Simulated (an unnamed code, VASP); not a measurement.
## One calculation of BaZnSbCl, two programs

INCAR

```
PREC     = Accurate       # precision mode
ENCUT    = 500            # plane-wave cutoff, eV
EDIFF    = 1E-6           # SCF threshold, eV
ISMEAR   = -1             # smearing method
SIGMA    = 0.1            # smearing width, eV
LREAL    = False          # projectors in reciprocal space
LASPH    = True           # aspherical terms in the spheres
NELM     = 120            # most SCF steps
ALGO     = Normal         # electronic algorithm
ISIF     = 2              # what is computed and relaxed
LWAVE    = False          # write WAVECAR
LCHARG   = False          # write CHGCAR
GGA      = PE             # functional
IVDW     = 13             # dispersion correction
NBANDS   = 54             # bands
GGA_COMPAT= False
```

Contents of KPOINTS:

```
Automatic mesh
0
Gamma
  4 4 2
```

Contents of POSCAR:

```
BaZnSbCl
1.0
    4.7021810000      0.0000000000      0.0000000000
    0.0000000000      4.7021810000      0.0000000000
    0.0000000000      0.0000000000     10.3602020000
Ba Cl Zn Sb
2 2 2 2
Direct
    0.7500000000      0.7500000000      0.3507900000
    0.2500000000      0.2500000000      0.6492100000
    0.2500000000      0.7500000000      0.5000000000
    0.7500000000      0.2500000000      0.5000000000
    0.2500000000      0.7500000000      0.0000000000
    0.7500000000      0.2500000000      0.0000000000
    0.2500000000      0.2500000000      0.1660400000
    0.7500000000      0.7500000000      0.8339600000
```

Input for the unnamed code:

```yaml
crystal:
  lattice:
    - [4.702181, 0.0, 0.0]
    - [0.0, 4.702181, 0.0]
    - [0.0, 0.0, 10.360202]
  atoms:
    - { symbol: Ba, position: [0.75, 0.75, 0.35079] }
    - { symbol: Ba, position: [0.25, 0.25, 0.64921] }
    - { symbol: Cl, position: [0.25, 0.75, 0.5] }
    - { symbol: Cl, position: [0.75, 0.25, 0.5] }
    - { symbol: Zn, position: [0.25, 0.75, 0.0] }
    - { symbol: Zn, position: [0.75, 0.25, 0.0] }
    - { symbol: Sb, position: [0.25, 0.25, 0.16604] }
    - { symbol: Sb, position: [0.75, 0.75, 0.83396] }
  symmetry: { tolerance: 0.0003 }
kpoints:
  mp_grid: { grid: [4, 4, 2], shift: [0, 0, 0] }
magnetization:
  spin_polarized: false
scf:
  occupations: { method: fermi_dirac }
hamiltonian:
  pseudopotentials: { kind: paw }
  xc: pbe
  dispersion: d4
basis:
  ecutwfc: 420
output:
  forces: true
  stress: true
  eigenvalues: true
accuracy: high
```

Alike in both runs: task single point; functional PBE; dispersion D4; k mesh 4 × 4 × 2; no spin polarisation.

|  | VASP | unnamed code |
| --- | --- | --- |
| version | VASP 6.6.1 | unnamed code |
| potentials or method | VASP PAW PBE potentials, release 64 (Ba_sv, Cl, Zn, Sb_d_GW) | PAW plane waves |
| plane-wave cutoff (eV) | 500 | 420 |
| occupations | fermi-dirac, width 0.1 eV | fermi-dirac |
| valence electrons in the cell | 88 | 88 |

|  | VASP | unnamed code | unnamed code less VASP |
| --- | --- | --- | --- |
| gap on the k mesh at the Fermi level (eV) | none | none | - |
| pressure (GPa) | 2.9 | 2.2 | -0.71 |
| traceless stress, the component that is largest in VASP (GPa) | -0.96 | -0.91 | +0.048 |
| rms of the force components (eV/Å) | 0.994 | 0.927 | -0.0663 |

Atom by atom the forces differ by 0.067 eV/Å (rms over components). A gap of «none» marks a metal or a gap that the smearing closes.

Neither program's run includes spin-orbit coupling.

How long it took:

|  | unnamed code | VASP |
| --- | --- | --- |
| wall time | 4 s | not given |
| run on | 1 thread | 1 core |
| processor | AMD EPYC 9R45 (Zen 5) | Intel Xeon 6975P-C (Granite Rapids) |
| launch command | `dft run input.yaml --threads 1 --pin off --max-ram 2560MiB --backend cpu --events-out ev --progress --plain --runs-dir out` | `mpirun -np 1 vasp_std > vasp.out` |

Each run was timed once on a host shared with other jobs, which can slow it. A run may also have computed things that aren't shown. The unnamed code was a development build.
